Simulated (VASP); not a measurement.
# Pd in VASP: further runs

Runs on Pd. Level: PBE. Tasks: single point.

Program: VASP 6.6.1. These are calculated values, not measurements. Logs are shortened: lines on timing, memory, paths and dates and some standing lists are left out, and cuts for length are marked.

## Step 1: The cell of the first run

The cell holds a slab with vacuum, 5 atoms: a = 2.790 Å, b = 2.790 Å, c = 25.111 Å, α = 90.00°, β = 90.00°, γ = 120.00°.

## Step 2: Single point, PBE

INCAR

```
SYSTEM = Pd
ALGO = Normal
DIPOL = 0.5 0.5 0.500
EDIFF = 1E-6
ENCUT = 520
GGA = PE
IDIPOL = 3
ISIF = 2
ISMEAR = -1
LASPH = .TRUE.
LCHARG = .TRUE.
LDIPOL = .TRUE.
LELF = .TRUE.
LREAL = .FALSE.
LVACPOTAV = .TRUE.
LVHAR = .TRUE.
LWAVE = .FALSE.
NBANDS = 33
NELM = 80
PREC = Accurate
SIGMA = 0.08
```

KPOINTS

```
k-points
0
G
  17 17 1
  0 0 0
```

POSCAR

```
Pd
1.0
    2.7896894585      0.0000000000      0.0000000000
   -1.3948447292      2.4159419397      0.0000000000
    0.0000000000      0.0000000000     25.1111000000
Pd
5
Direct
    0.8333333330      0.1666666670      0.3185844585
    0.1666666670      0.8333333330      0.4092922290
    0.5000000000      0.5000000000      0.5000000000
    0.8333333330      0.1666666670      0.5907077710
    0.1666666670      0.8333333330      0.6814155415
```

Potentials or basis: VASP PAW PBE potentials, release 64 (Pd).

Run with:

```
$ cat potpaw_PBE.64/Pd/POTCAR > POTCAR
$ mpirun -np 1 vasp_std > vasp.out
```

OUTCAR:

```text
SYSTEM = Pd
   EDIFF = 1E-6
   ENCUT = 520
   GGA = PE
   ISIF = 2
   ISMEAR = -1
   LASPH = .TRUE.
   LREAL = .FALSE.
   NELM = 80
   PREC = Accurate

 ion  position               nearest neighbor table
   1  0.833  0.167  0.319-   2 2.79   2 2.79   2 2.79
   2  0.167  0.833  0.409-   1 2.79   1 2.79   1 2.79   3 2.79   3 2.79   3 2.79
   3  0.500  0.500  0.500-   2 2.79   4 2.79   4 2.79   2 2.79   2 2.79   4 2.79
   4  0.833  0.167  0.591-   5 2.79   5 2.79   5 2.79   3 2.79   3 2.79   3 2.79
   5  0.167  0.833  0.681-   4 2.79   4 2.79   4 2.79

  LATTYP: Found a hexagonal cell.
 ALAT       =     2.7896894585
 C/A-ratio  =     9.0013961674

  Lattice vectors:

 A1 = (   2.7896894585,   0.0000000000,   0.0000000000)
 A2 = (  -1.3948447292,   2.4159419397,   0.0000000000)
 A3 = (   0.0000000000,   0.0000000000,  25.1111000000)

Analysis of symmetry for initial positions (statically):
=====================================================================
 Subroutine PRICEL returns:
 Original cell was already a primitive cell.

 Routine SETGRP: Setting up the symmetry group for a
 hexagonal supercell.

 Subroutine GETGRP returns: Found 12 space group operations
 (whereof  4 operations were pure point group operations)
 out of a pool of 24 trial point group operations.

The static configuration has the point symmetry C_2h.
 The point group associated with its full space group is D_3d.

Analysis of symmetry for dynamics (positions and initial velocities):
=====================================================================
 Subroutine PRICEL returns:
 Original cell was already a primitive cell.

 Routine SETGRP: Setting up the symmetry group for a
 hexagonal supercell.

 Subroutine GETGRP returns: Found 12 space group operations
 (whereof  4 operations were pure point group operations)
 out of a pool of 24 trial point group operations.

The dynamic configuration has the point symmetry C_2h.
 The point group associated with its full space group is D_3d.

 Subroutine INISYM returns: Found 12 space group operations
 (whereof  4 operations are pure point group operations),
 and found     1 'primitive' translations

----------------------------------------------------------------------------------------

                                     Primitive cell

  volume of cell :     169.2420

  direct lattice vectors                    reciprocal lattice vectors
     2.789689458  0.000000000  0.000000000     0.358462838  0.206958616  0.000000000
    -1.394844729  2.415941940  0.000000000     0.000000000  0.413917232  0.000000000
     0.000000000  0.000000000 25.111100000     0.000000000  0.000000000  0.039823026

  length of vectors
     2.789689458  2.789689458 25.111100000     0.413917232  0.413917232  0.039823026

  position of ions in fractional coordinates (direct lattice)
     0.833333333  0.166666667  0.318584458
     0.166666667  0.833333333  0.409292229
     0.500000000  0.500000000  0.500000000
     0.833333333  0.166666667  0.590707771
     0.166666667  0.833333333  0.681415542

  ion indices of the primitive-cell ions
   primitive index   ion index
                 1           1
                 2           2
                 3           3
                 4           4
                 5           5

----------------------------------------------------------------------------------------

 KPOINTS: k-points

Automatic generation of k-mesh.
 Grid dimensions read from file:
 generate k-points for:   17   17    1

 Generating k-lattice:

  Cartesian coordinates                     Fractional coordinates (reciprocal lattice)
     0.021086049  0.012174036  0.000000000     0.058823529  0.000000000  0.000000000
     0.000000000  0.024348072  0.000000000     0.000000000  0.058823529  0.000000000
     0.000000000  0.000000000  0.039823026     0.000000000  0.000000000  1.000000000

  Length of vectors
     0.024348072  0.024348072  0.039823026

  Shift w.r.t. Gamma in fractional coordinates (k-lattice)
     0.000000000  0.000000000  0.000000000

 Subroutine IBZKPT returns following result:
 ===========================================

 Found     33 irreducible k-points:

 Following reciprocal coordinates:
            Coordinates               Weight
  0.000000  0.000000  0.000000      1.000000
  0.058824  0.000000  0.000000      6.000000
  0.117647  0.000000  0.000000      6.000000
  0.176471 -0.000000  0.000000      6.000000
  0.235294  0.000000  0.000000      6.000000
  0.294118  0.000000  0.000000      6.000000
[... 16 lines left out ...]
  0.411765  0.117647  0.000000     12.000000
  0.176471  0.176471  0.000000      6.000000
 [... further k-points ...]
   k-points           NKPTS =     33   k-points in BZ     NKDIM =     33   number of bands    NBANDS=     33
   number of dos      NEDOS =    301   number of ions     NIONS =      5
   total plane-waves  NPLWV = 110592
   dimension x,y,z NGX =    24 NGY =   24 NGZ =  192
   dimension x,y,z NGXF=    48 NGYF=   48 NGZF=  384
   ions per type =               5
   NGX,Y,Z   is equivalent  to a cutoff of  14.30, 14.30, 12.71 a.u.
   NGXF,Y,Z  is equivalent  to a cutoff of  28.60, 28.60, 25.42 a.u.
 SYSTEM =  Pd
   PREC   = accura    normal or accurate (medium, high low for compatibility)
   ISTART =      0    job   : 0-new  1-cont  2-samecut
   ICHARG =      2    charge: 1-file 2-atom 10-const
   ISPIN  =      1    spin polarized calculation?
   LNONCOLLINEAR =      F non collinear calculations
   LSORBIT =      F    spin-orbit coupling
   LASPH  =      T    aspherical Exc in radial PAW
   ENCUT  =  520.0 eV  38.22 Ry    6.18 a.u.   5.19  5.19 46.69*2*pi/ulx,y,z
   NELM   =     80;   NELMIN=  2; NELMDL= -5     # of ELM steps
   EDIFF  = 0.1E-05   stopping-criterion for ELM
   LREAL  =      F    real-space projection
   EDIFFG = 0.1E-04   stopping-criterion for IOM
   NSW    =      0    number of steps for IOM
   IBRION =     -1    ionic relax: 0-MD 1-quasi-New 2-CG
   NFREE  =      0    steps in history (QN), initial steepest desc. (CG)
   ISIF   =      2    stress and relaxation
   ISYM   =      2    0-nonsym 1-usesym 2-fastsym
   POTIM  = 0.5000    time-step for ionic-motion
   TEBEG  =    0.0;   TEEND  =   0.0 temperature during run
   PSTRESS=    0.0 pullay stress
   NELECT =      50.0000    total number of electrons
   NUPDOWN=      -1.0000    fix difference up-down
   EMIN   =  10.00;   EMAX   =-10.00  energy-range for DOS
   EFERMI =   0.00;   METHOD = LEGACY
   ISMEAR =    -1;   SIGMA  =   0.08  broadening in eV -4-tet -1-fermi 0-gaus
   EFERMI_NEDOS =   21; number of points for ismear=-14 and -15
   IALGO  =     38    algorithm
   IMIX   =      4    mixing-type and parameters
     AMIX     =   0.40;   BMIX     =  1.00
     AMIX_MAG =   1.60;   BMIX_MAG =  1.00
  volume/ion in A,a.u.               =      33.85       228.42
  Fermi-wavevector in a.u.,A,eV,Ry     =   1.090340  2.060445 16.175182  1.188842
  Thomas-Fermi vector in A             =   2.226563
   LORBIT       =      0    0 simple, 1 ext, 2 COOP (PROOUT), +10 PAW based schemes
   GGA     = PE    functional components
   LHFCALC =     F    Hartree Fock is set to
   AEXX    =    0.0000 exact exchange contribution
   IVDW    =     0    specifies the selected vdW correction
   LEPSILON=     F    determine dielectric tensor
   LRPA    =     F    only Hartree local field effects (RPA)
 non-spin polarized calculation
  energy-cutoff  :      520.00
  volume of cell :      169.24
 maximum number of plane-waves:      4595
 NGX is ok and might be reduce to    24

 dipolmoment           0.000000      0.000000      0.000000 electrons x Angstroem

 number of electron      50.0000012 magnetization

 dipolmoment           0.000000      0.000000     -0.000000 electrons x Angstroem

 Free energy of the ion-electron system (eV)
  ---------------------------------------------------
  ext. energy  EPLUGINS =         0.00000000
  ---------------------------------------------------
  free energy    TOTEN  =       -25.08050701 eV

  energy without entropy =      -24.83239850  energy(sigma->0) =      -24.95645276

 E-fermi :   1.2955     XC(G=0):  -6.5395

 val. band max:        1.2933711590   @ k =   0.2941   0.0000   0.0000
 cond. band min:       1.2972576392   @ k =   0.2941   0.2941   0.0000
 fundamental gap:      0.0038864802
 Fermi energy:         1.2954706524

 k-point     1 :       0.0000    0.0000    0.0000
  band No.  band energies     occupation
      1      -5.2353      2.00000
      2      -4.4354      2.00000
      3      -3.7269      2.00000
      4      -3.4796      2.00000
      5      -3.3905      2.00000
      6      -1.4373      2.00000
[... 25 lines left out ...]
     32       6.3099      0.00000
     33       6.6470      0.00000

 k-point     2 :       0.0588    0.0000    0.0000
  band No.  band energies     occupation
      1      -5.1288      2.00000
      2      -4.3325      2.00000
      3      -3.6347      2.00000
      4      -3.3881      2.00000
      5      -3.3008      2.00000
      6      -1.4960      2.00000
[... 25 lines left out ...]
     32       6.3972      0.00000
     33       6.7420      0.00000

 k-point     3 :       0.1176    0.0000    0.0000
  band No.  band energies     occupation
      1      -4.8218      2.00000
      2      -4.0423      2.00000
      3      -3.3843      2.00000
      4      -3.1324      2.00000
      5      -3.0546      2.00000
      6      -1.7260      2.00000
[... 25 lines left out ...]
     32       6.6571      0.00000
     33       7.0279      0.00000

 k-point     4 :       0.1765   -0.0000    0.0000
  band No.  band energies     occupation
      1      -4.3587      2.00000
      2      -3.6377      2.00000
      3      -3.0828      2.00000
      4      -2.8116      2.00000
      5      -2.7154      2.00000
      6      -2.0347      2.00000
[... 25 lines left out ...]
     32       7.0835      0.00000
     33       7.5062      0.00000

 k-point     5 :       0.2353    0.0000    0.0000
  band No.  band energies     occupation
      1      -3.8459      2.00000
      2      -3.2889      2.00000
      3      -2.9583      2.00000
      4      -2.6423      2.00000
      5      -2.4899      2.00000
      6      -2.2899      2.00000
[... 604 lines left out ...]
 k-point    22 :       0.3529    0.1176    0.0000
  band No.  band energies     occupation
      1      -3.2825      2.00000
      2      -3.2129      2.00000
      3      -3.0706      2.00000
      4      -2.8733      2.00000
      5      -2.6864      2.00000
      6      -2.5375      2.00000
[... 25 lines left out ...]
     32       9.0517      0.00000
     33       9.5338      0.00000

 k-point    23 :       0.4118    0.1176    0.0000
  band No.  band energies     occupation
      1      -3.3784      2.00000
      2      -3.2522      2.00000
      3      -3.1469      2.00000
      4      -2.9431      2.00000
      5      -2.7451      2.00000
      6      -2.5777      2.00000
[... 25 lines left out ...]
     32       8.6338      0.00000
     33       9.0416      0.00000

 k-point    24 :       0.1765    0.1765    0.0000
  band No.  band energies     occupation
      1      -3.1440      2.00000
      2      -2.9005      2.00000
      3      -2.5522      2.00000
      4      -2.4840      2.00000
      5      -2.3760      2.00000
      6      -2.2433      2.00000
[... 25 lines left out ...]
     32       8.5735      0.00000
     33       9.2354      0.00000

 [... further k-points ...]

------------------------ aborting loop because EDIFF is reached ----------------------------------------

  FORCE on cell =-STRESS in cart. coord.  units (eV):
  Direction    XX          YY          ZZ          XY          YZ          ZX
  --------------------------------------------------------------------------------------
  -------------------------------------------------------------------------------------
  Total       -2.1143226     -2.1143226     -0.3802264     -0.0000000      0.0000000     -0.0000000
  in kB      -20.0158361    -20.0158361     -3.5995215     -0.0000000      0.0000000     -0.0000000
  external PRESSURE =     -14.5437313 kB  Pullay stress =       0.0000000 kB

 VOLUME and BASIS-vectors are now :
 -----------------------------------------------------------------------------
  energy-cutoff  :      520.00
  volume of cell :      169.24
      direct lattice vectors                 reciprocal lattice vectors
     2.789689458  0.000000000  0.000000000     0.358462838  0.206958616  0.000000000
    -1.394844729  2.415941940  0.000000000     0.000000000  0.413917232  0.000000000
     0.000000000  0.000000000 25.111100000     0.000000000  0.000000000  0.039823026

 POSITION                                       TOTAL-FORCE (eV/Angst)
 -----------------------------------------------------------------------------------
      2.09227      0.40266      8.00001        -0.000000      0.000000      0.008399
     -0.69742      2.01328     10.27778         0.000000      0.000000      0.057428
      0.69742      1.20797     12.55555         0.000000     -0.000000      0.000000
      2.09227      0.40266     14.83332        -0.000000     -0.000000     -0.057428
     -0.69742      2.01328     17.11109         0.000000     -0.000000     -0.008399
 -----------------------------------------------------------------------------------
    total drift:                               -0.000000     -0.000000     -0.000000

  FREE ENERGIE OF THE ION-ELECTRON SYSTEM (eV)
  ---------------------------------------------------
  free  energy   TOTEN  =       -25.0805070062 eV

  energy  without entropy=      -24.8323985049  energy(sigma->0) =      -24.95645276

 vacuum level on the upper side and lower side of the slab         6.514         6.514
```

Wall time 4.7 min (1 thread of Intel Xeon 8481C, shared host); peak memory 0.39 GiB.

What came out:

| Item | Value |
| --- | --- |
| Free energy | -25.0805 eV |
| Largest force | 0.057 eV/Å |
| Band gap on the k mesh | zero (bands 25 and 26 overlap by 0.88 eV) |

Forces in eV/Å, atoms in the order of the input:
```
Pd   0.000  0.000  0.008
Pd   0.000  0.000  0.057
Pd   0.000  0.000  0.000
Pd   0.000  0.000 -0.057
Pd   0.000  0.000 -0.008
```

Levels at points of the mesh, in eV from the Fermi level:
| k point | band 23 | band 24 | band 25 | band 26 | band 27 | band 28 |
| --- | --- | --- | --- | --- | --- | --- |
| (0.00, 0.00, 0.00) | -1.06 | -0.73 | -0.73 | -0.30 | -0.30 | -0.08 |

## Step 3: Single point, PBE

INCAR

```
SYSTEM = Pd
PREC = Accurate
ENCUT = 520
EDIFF = 1E-6
ISMEAR = -1
SIGMA = 0.08
LREAL = .False.
LASPH = .True.
NELM = 100
ALGO = Normal
ISIF = 2
LWAVE = .False.
LCHARG = .True.
LDIPOL = .True.
IDIPOL = 3
DIPOL = 0.5 0.5 0.500
GGA = PE
LELF = .True.
LVHAR = .True.
LVACPOTAV = .True.
NBANDS = 33
```

KPOINTS

```
regular mesh
0
Gamma
  17 17 1
  0 0 0
```

POSCAR

```
Pd
1.0
    2.7896894585      0.0000000000      0.0000000000
   -1.3948447292      2.4159419397      0.0000000000
    0.0000000000      0.0000000000     25.1111000000
Pd
5
Direct
    0.8333333333      0.1666666667      0.3190418866
    0.1666666667      0.8333333333      0.4097963024
    0.5000000000      0.5000000000      0.5000000004
    0.8333333333      0.1666666667      0.5902036968
    0.1666666667      0.8333333333      0.6809581138
```

Potentials or basis: VASP PAW PBE potentials, release 64 (Pd).

Run with:

```
$ cat potpaw_PBE.64/Pd/POTCAR > POTCAR
$ mpirun -np 1 vasp_std > vasp.out
```

It took 4.6 min on 1 thread of Intel Xeon 8481C, shared host; peak memory 0.39 GiB.

Results (log left out):

```
Free energy            : -25.0815 eV
Largest force          : 0.013 eV/Å
Band gap on the k mesh : zero (bands 25 and 26 overlap by 0.89 eV)
```

Forces in eV/Å, atoms in the order of the input:
```
Pd   0.000  0.000  0.013
Pd   0.000  0.000 -0.004
Pd   0.000  0.000  0.000
Pd   0.000  0.000  0.004
Pd   0.000  0.000 -0.013
```

Levels at points of the mesh, in eV from the Fermi level:
```tsv
k point	band 22	band 23	band 24	band 25	band 26	band 27	band 28	band 29
(0.00, 0.00, 0.00)	-1.07	-1.07	-0.74	-0.74	-0.30	-0.30	-0.07	-0.07
```

## Step 4: Single point, PBE

INCAR

```
SYSTEM = Pd
PREC     = Accurate       ! precision mode
ENCUT    = 520            ! plane-wave cutoff, eV
EDIFF    = 1E-6           ! SCF threshold, eV
ISMEAR   = -1             ! smearing method
SIGMA    = 0.08           ! smearing width, eV
LREAL    = .False.        ! projectors in reciprocal space
LASPH    = .True.         ! aspherical terms in the spheres
NELM     = 100            ! most SCF steps
ALGO     = Normal         ! electronic algorithm
ISIF     = 2              ! what is computed and relaxed
LWAVE    = .False.        ! write WAVECAR
LCHARG   = .False.        ! write CHGCAR
GGA      = PE             ! functional
NBANDS   = 33             ! bands
```

KPOINTS is that of step 3.

POSCAR is that of step 3.

Run with:

```
$ cat potpaw_PBE.64/Pd/POTCAR > POTCAR
$ mpirun -np 1 vasp_std > vasp.out
```

Wall time 4.6 min (1 thread of Intel Xeon 8481C, shared host); peak memory 0.39 GiB.

It converged, with:

| Property | Result |
| --- | --- |
| Free energy | -25.0815 eV |
| Largest force | 0.013 eV/Å |
| Band gap on the k mesh | zero (bands 25 and 26 overlap by 0.89 eV) |

Forces in eV/Å, atoms in the order of the input:
```
Pd   0.000  0.000  0.013
Pd   0.000  0.000 -0.004
Pd   0.000  0.000  0.000
Pd   0.000  0.000  0.004
Pd   0.000  0.000 -0.013
```

Levels at points of the mesh, in eV from the Fermi level:
```
           k point  band 21  band 22  band 23  band 24  band 25  band 26  band 27  band 28  band 29  band 30
(0.00, 0.00, 0.00)    -1.07    -1.07    -1.07    -0.74    -0.74    -0.30    -0.30    -0.07    -0.07     0.73
```

Caveat: there is no dipole correction, which matters where the two faces differ.

## Step 5: Overview

| cell | dipole correction | gap on the mesh (eV) | largest force (eV/Å) |
| --- | --- | --- | --- |
| a = 2.790, b = 2.790, c = 25.111 Å, angles 90.0, 90.0, 120.0°, 5 atoms, atomic positions A | yes | none | 0.06 |
| a = 2.790, b = 2.790, c = 25.111 Å, angles 90.0, 90.0, 120.0°, 5 atoms, atomic positions B | yes | none | 0.01 |
| a = 2.790, b = 2.790, c = 25.111 Å, angles 90.0, 90.0, 120.0°, 5 atoms, atomic positions B | no | none | 0.01 |

Alike in all rows: task single point; level PBE; potentials or basis VASP PAW PBE potentials, release 64 (Pd); no spin polarisation; k mesh 17 × 17 × 1; cutoff (eV) 520; smearing fermi-dirac 0.08 eV.

Caveats: there is no dipole correction, which matters where the two faces differ (at least some runs).

Absolute energies hang on the potentials; compare differences alone.
